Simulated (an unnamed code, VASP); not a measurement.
**Two plane-wave programs on AlN**

```
CELL_PARAMETERS angstrom
1.55333 -2.69045 0.00000
0.00000 0.00000 -4.97840
9.57894 4.93240 0.82990
ATOMIC_POSITIONS crystal
Al 0.36108 0.13722 0.83333
Al 0.98611 0.01220 0.08333
Al 0.44443 0.05387 0.33333
Al 0.90276 0.09555 0.58333
Al 0.84719 0.65112 0.91667
Al 0.47222 0.52609 0.16667
Al 0.93054 0.56777 0.41667
Al 0.38887 0.60944 0.66667
N 0.36108 0.75561 0.83333
N 0.98611 0.63058 0.08333
N 0.44443 0.67226 0.33333
N 0.90276 0.71393 0.58333
N 0.84719 0.26950 0.91667
N 0.47222 0.14448 0.16667
N 0.93054 0.18615 0.41667
N 0.38887 0.22783 0.66667
```

Alike in both runs: task single point; functional r2SCAN; k mesh 7 × 5 × 2; occupations gaussian, width 0.05 eV; no spin polarisation.

|  | VASP | unnamed code |
| --- | --- | --- |
| version | VASP 6.6.1 | unnamed code |
| potentials or method | VASP PAW PBE potentials, release 64 (Al, N) | scalar-relativistic, plane waves, PAW |
| plane-wave cutoff (eV) | 520 | 500 |
| valence electrons in the cell | 64 | 64 |

```csv
,VASP,unnamed code,unnamed code less VASP
gap on the k mesh at the Fermi level (eV),2.92,2.91,-0.011
least direct gap on the mesh (eV),2.92,2.91,-0.011
pressure (GPa),0.1,0.5,+0.38
"traceless stress, the component that is largest in VASP (GPa)",-9.13,-9.10,+0.030
rms of the force components (eV/Å),0.948,0.947,-0.0012
```

VASP's potentials were made for PBE, not for r2SCAN. Atom by atom the forces differ by 0.005 eV/Å (rms over components). The functional is the same, so the differences come from potentials, cutoffs and numerics.

Cost of the runs:

- unnamed code: 30 s of wall time on 2 threads of an Arm Neoverse V1, started by `dft run input.yaml --threads 2 --pin off --max-ram 5120MiB --backend cpu --events-out ev --progress --plain --runs-dir out`.

Each time is that of a single run on a shared host, so it is rough. A time includes anything else that the run computed. The unnamed code was a development build. These times show the scale of the cost.
